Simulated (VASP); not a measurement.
# ZnSe (F-43m) in VASP: G0W0 quasiparticle levels with PBE

Aim: the G0W0 quasiparticle levels of ZnSe with PBE.

Everything below comes from runs of VASP 6.6.1. Logs are shortened: lines on timing, memory, paths and dates and some standing lists are left out, and cuts for length are marked.

## (1) The cell of the first run

Symmetry: F-43m, No. 216, cubic system. The conventional cell has a = 5.665 Å, b = 5.665 Å, c = 5.665 Å, α = 90.00°, β = 90.00°, γ = 90.00°. Zn (site symmetry -43m) has 4 Se at 2.45 Å within 3.2 Å. Se (site symmetry -43m) has 4 Zn at 2.45 Å within 3.2 Å.

## (2) G0W0 quasiparticle levels, PBE

File POSCAR:

```
ZnSe
1.0
    0.0000000000      2.8324253885      2.8324253885
    2.8324253885      0.0000000000      2.8324253885
    2.8324253885      2.8324253885      0.0000000000
Zn Se
1 1
Direct
    0.0000000000      0.0000000000      0.0000000000
    0.7500000000      0.7500000000      0.7500000000
```

File INCAR.step1:

```
PREC = Accurate ; ENCUT = 500
EDIFF = 1E-8 ; ISMEAR = 0
SIGMA = 0.01 ; LREAL = False
LASPH = True ; NELM = 60
ALGO = Normal ; LWAVE = True
LCHARG = False ; GGA = PE
```

File INCAR.step2:

```
PREC = Accurate ; ENCUT = 500
EDIFF = 1E-8 ; ISMEAR = 0
SIGMA = 0.01 ; LREAL = False
LASPH = True ; NELM = 1
ALGO = Exact ; LWAVE = True
LCHARG = False ; GGA = PE
NBANDS = 82 ; LOPTICS = True
ISTART = 1
```

File INCAR.step3:

```
PREC = Accurate ; ENCUT = 500
EDIFF = 1E-8 ; ISMEAR = 0
SIGMA = 0.01 ; LREAL = False
LASPH = True ; ALGO = EVGW0
LWAVE = False ; LCHARG = False
GGA = PE ; NELMGW = 1
NBANDS = 82 ; ENCUTGW = 80.0
NOMEGA = 96 ; PRECFOCK = Fast
ISTART = 1 ; NBANDSGW = 17
OMEGAMAX = 20
```

File KPOINTS:

```
Automatic mesh
0
Gamma
  8 8 8
```

Potentials or basis: VASP PAW PBE potentials, release 64 (Zn_GW, Se_GW).

The run is started by

```
$ cat potpaw_PBE.64/Zn_GW/POTCAR potpaw_PBE.64/Se_GW/POTCAR > POTCAR
$ cp INCAR.step1 INCAR
$ mpirun -np 1 vasp_std > vasp.out
$ cp INCAR.step2 INCAR
$ mpirun -np 1 vasp_std > vasp.out
$ cp INCAR.step3 INCAR
$ mpirun -np 1 vasp_std > vasp.out
```

OUTCAR:

```text
PREC = Accurate
   ENCUT = 500
   EDIFF = 1E-8
   ISMEAR = 0
   LREAL = False
   LASPH = True
   GGA = PE
   NELMGW = 1
   ENCUTGW = 80.0
   PRECFOCK = Fast
   ISTART = 1

 ion  position               nearest neighbor table
   1  0.000  0.000  0.000-   2 2.45   2 2.45   2 2.45   2 2.45
   2  0.750  0.750  0.750-   1 2.45   1 2.45   1 2.45   1 2.45

  LATTYP: Found a face centered cubic cell.
 ALAT       =     5.6648507770

  Lattice vectors:

 A1 = (   0.0000000000,   2.8324253885,   2.8324253885)
 A2 = (   2.8324253885,   0.0000000000,   2.8324253885)
 A3 = (   2.8324253885,   2.8324253885,   0.0000000000)

Analysis of symmetry for initial positions (statically):
=====================================================================
 Subroutine PRICEL returns:
 Original cell was already a primitive cell.

 Routine SETGRP: Setting up the symmetry group for a
 face centered cubic supercell.

 Subroutine GETGRP returns: Found 24 space group operations
 (whereof 24 operations were pure point group operations)
 out of a pool of 48 trial point group operations.

The static configuration has the point symmetry T_d .

Analysis of symmetry for dynamics (positions and initial velocities):
=====================================================================
 Subroutine PRICEL returns:
 Original cell was already a primitive cell.

 Routine SETGRP: Setting up the symmetry group for a
 face centered cubic supercell.

 Subroutine GETGRP returns: Found 24 space group operations
 (whereof 24 operations were pure point group operations)
 out of a pool of 48 trial point group operations.

The dynamic configuration has the point symmetry T_d .

 Subroutine INISYM returns: Found 24 space group operations
 (whereof 24 operations are pure point group operations),
 and found     1 'primitive' translations

----------------------------------------------------------------------------------------

                                     Primitive cell

  volume of cell :      45.4470

  direct lattice vectors                    reciprocal lattice vectors
     0.000000000  2.832425388  2.832425388    -0.176527157  0.176527157  0.176527157
[... 46 lines left out ...]
  0.375000  0.000000  0.000000      8.000000
  0.500000  0.000000  0.000000      4.000000
  0.125000  0.125000  0.000000      6.000000
[... 16 lines left out ...]
  0.500000  0.250000  0.125000     48.000000
 -0.375000  0.250000  0.125000     24.000000
 [... further k-points ...]
   k-points           NKPTS =     29   k-points in BZ     NKDIM =    512   number of bands    NBANDS=     82
   number of dos      NEDOS =    301   number of ions     NIONS =      2
   total plane-waves  NPLWV =  27000
   dimension x,y,z NGX =    30 NGY =   30 NGZ =   30
   dimension x,y,z NGXF=    60 NGYF=   60 NGZF=   60
   ions per type =               1   1
   NGX,Y,Z   is equivalent  to a cutoff of  12.45, 12.45, 12.45 a.u.
   NGXF,Y,Z  is equivalent  to a cutoff of  24.90, 24.90, 24.90 a.u.
 SYSTEM =  unknown system
   PREC   = accura    normal or accurate (medium, high low for compatibility)
   ISTART =      1    job   : 0-new  1-cont  2-samecut
   ICHARG =      0    charge: 1-file 2-atom 10-const
   ISPIN  =      1    spin polarized calculation?
   LNONCOLLINEAR =      F non collinear calculations
   LSORBIT =      F    spin-orbit coupling
   LASPH  =      T    aspherical Exc in radial PAW
   ENCUT  =  500.0 eV  36.75 Ry    6.06 a.u.   7.30  7.30  7.30*2*pi/ulx,y,z
   NELM   =     60;   NELMIN=  2; NELMDL=  0     # of ELM steps
   EDIFF  = 0.1E-07   stopping-criterion for ELM
   LREAL  =      F    real-space projection
   EDIFFG = 0.1E-06   stopping-criterion for IOM
   NSW    =      0    number of steps for IOM
   IBRION =     -1    ionic relax: 0-MD 1-quasi-New 2-CG
   NFREE  =      0    steps in history (QN), initial steepest desc. (CG)
   ISIF   =      0    stress and relaxation
   ISYM   =      3    0-nonsym 1-usesym 2-fastsym
   POTIM  = 0.5000    time-step for ionic-motion
   TEBEG  =    0.0;   TEEND  =   0.0 temperature during run
   PSTRESS=    0.0 pullay stress
   NELECT =      18.0000    total number of electrons
   NUPDOWN=      -1.0000    fix difference up-down
   EMIN   =  10.00;   EMAX   =-10.00  energy-range for DOS
   EFERMI =   0.00;   METHOD = LEGACY
   ISMEAR =     0;   SIGMA  =   0.01  broadening in eV -4-tet -1-fermi 0-gaus
   EFERMI_NEDOS =   21; number of points for ismear=-14 and -15
   IALGO  =     38    algorithm
   IMIX   =      4    mixing-type and parameters
     AMIX     =   0.40;   BMIX     =  1.00
     AMIX_MAG =   1.60;   BMIX_MAG =  1.00
  volume/ion in A,a.u.               =      22.72       153.35
  Fermi-wavevector in a.u.,A,eV,Ry     =   1.202257  2.271936 19.666147  1.445421
  Thomas-Fermi vector in A             =   2.338043
   LORBIT       =      0    0 simple, 1 ext, 2 COOP (PROOUT), +10 PAW based schemes
   GGA     = PE    functional components
   LHFCALC =     T    Hartree Fock is set to
   PRECFOCK=fast      Normal, Fast or Accurate (Low or Medium for compatibility)
   ENCUT4O =  -1.0   cutoff for four orbital integrals eV
   NKREDX  =     1    reduce k-point grid by
   NKREDY  =     1    reduce k-point grid by
   NKREDZ  =     1    reduce k-point grid by
   AEXX    =    1.0000 exact exchange contribution
   HFSCREEN=    0.0000 screening length (either q_TF or 0.3 A-1)
   HFSCREENC=   0.0000 screening length for correlation (either q_TF or 0.3 A-1)
   ENCUTFOCK=  -1.0 apply spherical cutoff to Coloumb kernel
   IVDW    =     0    specifies the selected vdW correction
   LEPSILON=     F    determine dielectric tensor
   LRPA    =     F    only Hartree local field effects (RPA)
   LRPAFORCE           =     F    calculate RPA forces
   ENCUTGW             =  80.0    cutoff for response function in eV
   ENCUTGWSOFT         =  64.0    soft cutoff for Coulomb kernel in GW response function in eV
   ENCUTLF             =  -1.0    cutoff for local field effects
   NELMGW              =     1    number of iterations in solving QP/BSE equation
   NELMHF              =     1    number of iterations in the inner HF iteration
   NKREDLFX            =     1    NKREDLFY  =   1   NKREDLFZ  =   1
 non-spin polarized calculation
 Gauss-broadening in eV      SIGMA  =   0.01
  energy-cutoff  :      500.00
  volume of cell :       45.45
 maximum number of plane-waves:      1174
 NGX is ok and might be reduce to    30
   NGX = 15   NGY = 15   NGZ = 15
 maximum number of plane-waves:        80
 NGX is ok and might be reduce to    14

 QP shifts <psi_nk| G(iteration)W_0 |psi_nk>: iteration 1
 for sc-GW calculations column KS-energies equals QP-energies in previous step
 and V_xc(KS)=  KS-energies - (<T + V_ion + V_H > + <T+V_H+V_ion>^1  + <V_x>^1)

 k-point   1 :       0.0000    0.0000    0.0000
  band No.  KS-energies  QP-energies   sigma(KS)   V_xc(KS)     V^pw_x(r,r')   Z            occupation Imag(sigma)

      1     -10.6096     -10.8987     -12.7608     -12.3168     -19.8535       0.6510       2.0000       1.0580
      2      -3.8884      -5.9191     -22.6694     -19.6743     -30.8280       0.6780       2.0000       0.1488
      3      -3.8884      -5.9191     -22.6694     -19.6743     -30.8280       0.6780       2.0000       0.1488
      4      -3.8884      -5.9191     -22.6694     -19.6743     -30.8280       0.6780       2.0000       0.1488
      5      -3.5169      -5.7001     -23.6879     -20.4977     -32.0529       0.6844       2.0000       0.1274
      6      -3.5169      -5.7001     -23.6879     -20.4977     -32.0529       0.6844       2.0000       0.1274
[... 480 lines left out ...]
      4      -3.5492      -5.7030     -23.4494     -20.2976     -31.7658       0.6834       2.0000       0.1349
      5      -3.5101      -5.6858     -23.6608     -20.4810     -32.0260       0.6842       2.0000       0.1303
      6      -3.3077      -5.4335     -23.4804     -20.3881     -31.7246       0.6874       2.0000       0.1418
[... 9 lines left out ...]
     16      16.2139      16.4698      -8.8326      -9.1705      -3.2825       0.7570       0.0000      -0.4796
     17      16.6420      17.1058      -9.8052     -10.4161      -4.1575       0.7593       0.0000      -0.5820

 [... further k-points ...]
```

It took 58 min on 1 thread of Intel Xeon Platinum 8559C (Emerald Rapids), shared host; peak memory 1.4 GiB.

What came out:

```yaml
Quasiparticle_gap: 2.47 eV
Least_direct_quasiparticle_gap: 2.47 eV
Band_gap_of_the_starting_levels_on_the_mesh: 1.28 eV
Least_direct_gap_of_the_starting_levels_on_the_mesh: 1.28 eV
```

Caveat: bands, screening cutoff and mesh are small and nothing is extrapolated, so the quasiparticle values aren't converged.
